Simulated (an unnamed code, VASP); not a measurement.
**In in VASP and in the unnamed code**

File INCAR:

```
ALGO     = Fast           # electronic algorithm
EDIFF    = 1E-6           # SCF threshold, eV
EDIFFG   = -0.01          # ionic threshold
ENCUT    = 600            # plane-wave cutoff, eV
GGA      = PS             # functional
IBRION   = 2              # ionic algorithm
ISIF     = 3              # what is computed and relaxed
ISMEAR   = 0              # smearing method
LASPH    = True           # aspherical terms in the spheres
LCHARG   = False          # write CHGCAR
LREAL    = False          # projectors in reciprocal space
LWAVE    = False          # write WAVECAR
NELM     = 60             # most SCF steps
NSW      = 100            # ionic steps
PREC     = Accurate       # precision mode
SIGMA    = 0.1            # smearing width, eV
```

File KPOINTS:

```
k-points
0
Gamma
  15 15 8
```

The input POSCAR:

```
In
1.0
    3.3354847820      0.0000000000      0.0000000000
   -1.6677423910      2.8886145552      0.0000000000
    0.0000000000      0.0000000000      5.5091429200
In
2
Direct
    0.3333333300      0.6666666700      0.2500000000
    0.6666666700      0.3333333300      0.7500000000
```

Input for the unnamed code:

```yaml
crystal:
  lattice:
    - [3.335484782, 0.0, 0.0]
    - [-1.667742391, 2.8886145552, 0.0]
    - [0.0, 0.0, 5.50914292]
  atoms:
    - { symbol: In, position: [0.33333333, 0.66666667, 0.25] }
    - { symbol: In, position: [0.66666667, 0.33333333, 0.75] }
basis:
  ecutwfc: 420
kpoints:
  mp_grid: { grid: [15, 15, 8] }
hamiltonian:
  xc: pbesol
scf:
  occupations: { method: gaussian, width: 0.1 }
output:
  forces: true
  stress: true
  eigenvalues: true
relax:
  adjacent_minimum: "off"
  f_tol: 0.01
  max_steps: 80
  cell: { stress_tol: 0.05 }
```

Alike in both runs: task relaxation of cell and atoms; functional PBEsol; k mesh 15 × 15 × 8; occupations gaussian, width 0.1 eV; no spin polarisation.

```csv
,VASP,unnamed code
version,VASP 6.6.1,unnamed code
potentials or method,"VASP PAW PBE potentials, release 64 (In_d)","scalar-relativistic, plane waves, PAW"
plane-wave cutoff (eV),600,420
valence electrons in the cell,26,26
```

VASP gave:

* gap on the k mesh at the Fermi level, each at its own relaxed structure (eV): none
* relaxed volume (Å³/atom): 25.76
* relaxed length of the cell vector where the two differ most in proportion (Å): 5.426

Question: Which values does the unnamed code return?

Answer: gap on the k mesh at the Fermi level, each at its own relaxed structure (eV): none; relaxed volume (Å³/atom): 25.73; relaxed length of the cell vector where the two differ most in proportion (Å): 5.437.

VASP's potentials were made for PBE, not for PBEsol. A gap of «none» marks a metal or a gap that the smearing closes.
